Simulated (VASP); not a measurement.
Here is a VASP 6.6.1 calculation.

Contents of INCAR:

```
SYSTEM = Al2GaP3
PREC = Accurate
ENCUT = 500
EDIFF = 1E-7
ISMEAR = 0
SIGMA = 0.2
LREAL = .FALSE.
LASPH = .TRUE.
NELM = 120
ALGO = Normal
ISIF = 3
LWAVE = .FALSE.
LCHARG = .FALSE.
GGA = PE
IBRION = 2
NSW = 36
EDIFFG = -0.08
GGA_COMPAT = .FALSE.
NELMIN = 4
```

KPOINTS

```
Automatic mesh
0
G
  3 3 4
  0 0 0
```

File POSCAR:

```
Al2GaP3
1.0
    5.7194077900      0.0000000000      0.0000000000
   -2.8597039000      4.9531524400      0.0000000000
    0.0000000000      0.0000000000      3.8061858300
Al Ga P
2 1 3
Direct
    0.6666666700      0.3333333300      0.0000000000
    0.3333333300      0.6666666700      0.0000000000
    0.0000000000      0.0000000000      0.0000000000
    0.0000000000      0.5000000000      0.5000000000
    0.5000000000      0.0000000000      0.5000000000
    0.5000000000      0.5000000000      0.5000000000
```

Potentials or basis: VASP PAW PBE potentials, release 64 (Al, Ga_d, P).

Launch:

```bash
$ cat potpaw_PBE.64/Al/POTCAR potpaw_PBE.64/Ga_d/POTCAR potpaw_PBE.64/P/POTCAR > POTCAR
$ mpirun -np 1 vasp_std > vasp.out
```

Q: What does it give for the band gap on the k mesh?

A: Zero (bands 17 and 18 overlap by 3.10 eV).

Q: Estimate the space group after relaxing (to 0.1 Å).

A: P6/mmm (No. 191).

The path:
```csv
step,energy change (eV),largest force (eV/Å),pressure (GPa),volume (Å³)
1,0.0000,0.0000,3.30,107.83
2,-0.2895,0.0000,-0.08,113.61
3,-0.5669,0.0000,-6.35,131.05
4,-0.6048,0.0000,-4.95,125.36
5,-0.7409,0.0000,-4.56,125.42
6,-0.8382,0.0000,-3.74,125.32
7,-0.8517,0.0000,-3.43,125.23
8,-0.8845,0.0000,-2.88,124.99
9,-1.0857,0.0000,-2.16,124.19
10,-1.2922,0.0000,0.83,121.30
11,-1.3943,0.0000,-1.19,122.97
12,-1.4112,0.0000,-0.54,122.36
13,-1.4138,0.0000,-0.77,122.56
14,-1.4155,0.0000,-0.24,121.43
15,-1.4158,0.0000,-0.39,121.73
16,-1.4172,0.0000,-0.10,121.27
```

Caveat: the k points lie up to 0.53 Å⁻¹ apart in the final cell, too coarse for converged energies and pressures of a metal; a cell axis changed by over 15 % at a fixed basis, so the end point is rough.

Timing: the PBE cell relaxation behind this (6 atoms in its input) took 3.8 min (wall time) on one MPI rank of Intel Xeon 8481C. The host was shared with other jobs, which can slow a run.
